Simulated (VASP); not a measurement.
Write the native input for VASP 6.6.1 that does the following.

```yaml
Task: single point
Functional: r2SCAN
Potentials_or_basis: VASP PAW PBE potentials, release 64 (Sn_d, Se)
Cutoff: 520 eV
k_mesh: 10 × 10 × 10
Occupations: gaussian, width 0.05 eV
Spin: no spin polarisation
Dipole_correction: no
Further_INCAR_settings: ALGO = Normal; EDIFF = 1e-06; NBANDS = 17
```

SnSe:

```
CELL_PARAMETERS angstrom
0.00000 3.01000 3.01000
3.01000 0.00000 3.01000
3.01000 3.01000 0.00000
ATOMIC_POSITIONS crystal
Sn 0.00000 0.00000 0.97651
Se 0.50000 0.50000 0.50000
```

This cell differs from its parent crystal: +0.000) A along [1 1 0] and z.

The input as run:

POSCAR

```
SnSe
1.0
    0.0000000000      3.0100000000      3.0100000000
    3.0100000000      0.0000000000      3.0100000000
    3.0100000000      3.0100000000      0.0000000000
Sn Se
1 1
Direct
    0.0000000000      0.0000000000     -0.0234919196
    0.5000000000      0.5000000000      0.5000000000
```

INCAR.step1

```
PREC = Accurate
ENCUT = 520
ISMEAR = 0
SIGMA = 0.05
LREAL = F
LASPH = T
NELM = 80
NBANDS = 17
GGA = PE
ALGO = Normal
EDIFF = 1E-4
LWAVE = T
LCHARG = F
```

INCAR.step2

```
PREC = Accurate
ENCUT = 520
EDIFF = 1E-6
ISMEAR = 0
SIGMA = 0.05
LREAL = F
LASPH = T
NELM = 80
ALGO = Normal
ISIF = 2
LWAVE = F
LCHARG = F
METAGGA = R2SCAN
LMIXTAU = T
NBANDS = 17
ISTART = 1
```

KPOINTS

```
regular mesh
0
Gamma
  10 10 10
```

Potentials or basis: VASP PAW PBE potentials, release 64 (Sn_d, Se).

Run with:

```console
$ cat potpaw_PBE.64/Sn_d/POTCAR potpaw_PBE.64/Se/POTCAR > POTCAR
$ cp INCAR.step1 INCAR
$ mpirun -np 1 vasp_std > vasp.out
$ cp INCAR.step2 INCAR
$ mpirun -np 1 vasp_std > vasp.out
```

It gave:

```
Pressure               : 0.1 GPa
Largest force          : 0.023 eV/Å
Band gap on the k mesh : 0.42 eV
```

Caveat: the cell differs from its parent crystal (+0.000) A along [1 1 0] and z); semilocal functionals underestimate gaps, and a narrow one can read as zero; the PAW data sets were made with another functional, which shifts forces and pressure a little; spin-orbit coupling is left out, which moves the levels of the heavy elements.

Wall time 5 min on 1 thread of Intel(R) Xeon(R) Platinum 8488C (Sapphire Rapids), on a shared host, peak memory 0.3 GiB.
